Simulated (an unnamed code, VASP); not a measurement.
One calculation of TaOF, two programs

```xyz
6
Lattice="3.3332 0.0000 0.0000 0.0000 3.3332 0.0000 0.0000 0.0000 8.8283" Properties=species:S:1:pos:R:3 pbc="T T T"
Ta    0.0000    1.6666    7.5026
Ta    1.6666    0.0000    1.3257
O     0.0000    0.0000    0.0000
O     1.6666    1.6666    0.0000
F     0.0000    1.6666    5.6409
F     1.6666    0.0000    3.1873
```

Change from the starting cell: species swapped into the NiAsRh type (P4/nmm, No. 129).

Alike in both runs: functional PBE; k mesh 12 × 12 × 6; occupations gaussian, width 0.1 eV; no spin polarisation.

The unnamed code relaxed the structure, and its values are those at the end. VASP's run is a single point on that final structure, the one shown.

|  | VASP | unnamed code |
| --- | --- | --- |
| version | VASP 6.6.1 | unnamed code |
| potentials or method | VASP PAW PBE potentials, release 64 (Ta_pv, O, F) | scalar-relativistic, plane waves, PAW |
| plane-wave cutoff (eV) | 520 | 420 |
| valence electrons in the cell | 48 | 52 |

```tsv
	VASP	unnamed code	unnamed code less VASP
gap on the k mesh at the Fermi level (eV)	none	none	-
pressure (GPa)	0.6	0.0	-0.62
rms of the force components (eV/Å)	0.099	0.000	-0.0991
```

A gap of «none» marks a metal or a gap that the smearing closes. VASP's potentials hold 48 valence electrons a cell and the unnamed code's 52, so a difference there can come from the potentials and not from the codes.

Neither program's run includes spin-orbit coupling.

Run times:

|  | unnamed code | VASP |
| --- | --- | --- |
| wall time | 141 s | not given |
| run on | 1 thread | 1 core |
| processor | Intel Xeon 6975P-C (Granite Rapids) | virtual AMD Turin |
| launch command | `dft run input.yaml --threads 1 --pin off --max-ram 2560MiB --backend cpu --events-out ev --progress --plain --runs-dir out` | `mpirun -np 1 vasp_std > vasp.out` |

Each time is that of a single run on a host shared with other jobs, which can slow it. The unnamed code's time covers its whole relaxation, of 13 steps. The unnamed code was a development build. These times show the scale of the cost.
